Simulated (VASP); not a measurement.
Set up this calculation in VASP 6.6.1, as the native input.

```yaml
Task: single point
Functional: PBE
Potentials_or_basis: VASP PAW PBE potentials, release 64 (Ga_d, H)
Cutoff: 520 eV
k_mesh: 12 × 12 × 8
Occupations: gaussian, width 0.1 eV
Spin: no spin polarisation
Dipole_correction: no
Further_INCAR_settings: ALGO = Normal; EDIFF = 1e-06; NBANDS = 26
```

The structure of GaH3 lies in POSCAR:

```
GaH3
1.0
    4.8137687863      0.0000000000      0.0000000000
   -2.4068843932      4.1688460569      0.0000000000
    0.0000000000      0.0000000000      4.7541034322
Ga H
2 6
Direct
    0.0000000000      0.0000000000      0.0000000000
    0.0000000000      0.0000000000      0.5000000000
    0.2868582019      0.2868582019      0.2500000000
    0.0000000000      0.2868582019      0.7500000000
    0.7131417981      0.0000000000      0.2500000000
    0.7131417981      0.7131417981      0.7500000000
    0.0000000000      0.7131417981      0.2500000000
    0.2868582019      0.0000000000      0.7500000000
```

These files were run (other wordings do the same):

INCAR

```
SYSTEM = GaH3
ALGO = Normal
EDIFF = 1E-6
ENCUT = 520
GGA = PE
ISIF = 2
ISMEAR = 0
LASPH = .TRUE.
LCHARG = .FALSE.
LREAL = .FALSE.
LWAVE = .FALSE.
NBANDS = 26
NELM = 100
PREC = Accurate
SIGMA = 0.1
```

KPOINTS

```
k-points
0
G
  12 12 8
  0 0 0
```

Potentials or basis: VASP PAW PBE potentials, release 64 (Ga_d, H).

The run is started by

```console
$ cat potpaw_PBE.64/Ga_d/POTCAR potpaw_PBE.64/H/POTCAR > POTCAR
$ mpirun -np 1 vasp_std > vasp.out
```

It gave:

```
Pressure               : 0.0 GPa
Largest force          : 0.005 eV/Å
Band gap on the k mesh : zero (bands 16 and 17 overlap by 0.30 eV)
```

It took 4.2 min on 1 thread of AMD EPYC 7R43 64-Core Processor (Zen 3), on a shared host, peak memory 0.29 GiB.
